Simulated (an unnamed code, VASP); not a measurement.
## Tl2Cr: VASP beside the unnamed code

INCAR

```
PREC = Accurate ; ENCUT = 520
EDIFF = 1E-6 ; ISMEAR = 0
SIGMA = 0.1 ; LREAL = False
LASPH = True ; NELM = 150
ALGO = Fast ; ISIF = 2
LWAVE = False ; LCHARG = False
ISPIN = 2 ; MAGMOM = 3 0 0
LORBIT = 11 ; LMAXMIX = 4
GGA = PE ; NBANDS = 30
```

KPOINTS

```
regular mesh
0
Gamma
  6 6 4
```

Contents of POSCAR:

```
Tl2Cr
1.0
    4.1231473068      0.0000000000      0.0000000000
   -2.0615736534      3.5707503112      0.0000000000
    0.0000000000      0.0000000000      4.4519032382
Cr Tl
1 2
Direct
    0.0000000000      0.0000000000      0.0000000000
    0.3333333333      0.6666666667      0.5000000000
    0.6666666667      0.3333333333      0.5000000000
```

Input for the unnamed code:

```yaml
crystal:
  lattice:
    - [4.1231473068, 0.0, 0.0]
    - [-2.0615736534, 3.5707503112, 0.0]
    - [0.0, 0.0, 4.4519032382]
  atoms:
    - { symbol: Cr, position: [0.0, 0.0, 0.0], spin: 3.0 }
    - { symbol: Tl, position: [0.3333333333, 0.6666666667, 0.5] }
    - { symbol: Tl, position: [0.6666666667, 0.3333333333, 0.5] }
basis:
  ecutwfc: 420
kpoints:
  mp_grid: { grid: [6, 6, 4] }
hamiltonian:
  xc: pbe
scf:
  occupations: { method: gaussian, width: 0.1 }
  lower_state_search: "off"
output:
  forces: true
  stress: true
  eigenvalues: true
  populations: true
magnetization:
  spin_polarized: true
```

Alike in both runs: task single point; functional PBE; k mesh 6 × 6 × 4; occupations gaussian, width 0.1 eV; collinear spin.

|  | VASP | unnamed code |
| --- | --- | --- |
| version | VASP 6.6.1 | unnamed code |
| potentials or method | VASP PAW PBE potentials, release 64 (Cr_pv, Tl_d) | scalar-relativistic, plane waves, PAW |
| plane-wave cutoff (eV) | 520 | 420 |
| valence electrons in the cell | 38 | 40 |

VASP gave:

- gap on the k mesh at the Fermi level (eV): none
- net moment per atom (μB): 1.41
- size of the moment on the site where the two differ most (μB): 3.93

Which values does the unnamed code return?

gap on the k mesh at the Fermi level (eV): none; net moment per atom (μB): 1.41; size of the moment on the site where the two differ most (μB): 4.12.

Site moments also hang on the region over which each program counts them. A gap of «none» marks a metal or a gap that the smearing closes. VASP's potentials hold 38 valence electrons a cell and the unnamed code's 40, so a difference there can come from the potentials and not from the codes.

Spin-orbit coupling is off throughout.

Cost of the runs:

|  | VASP | unnamed code |
| --- | --- | --- |
| wall time | not given | 6.4 s |
| run on | 1 core | 1 thread |
| processor | AMD EPYC 7R43 (Zen 3) | Arm Neoverse V1 |
| launch command | `mpirun -np 1 vasp_std > vasp.out` | `dft run input.yaml --threads 1 --pin off --max-ram 2560MiB --backend cpu --events-out ev --progress --plain --runs-dir out` |

Each time is that of a single run on a shared host, so it is rough. A time includes anything else that the run computed. The unnamed code was a development build.
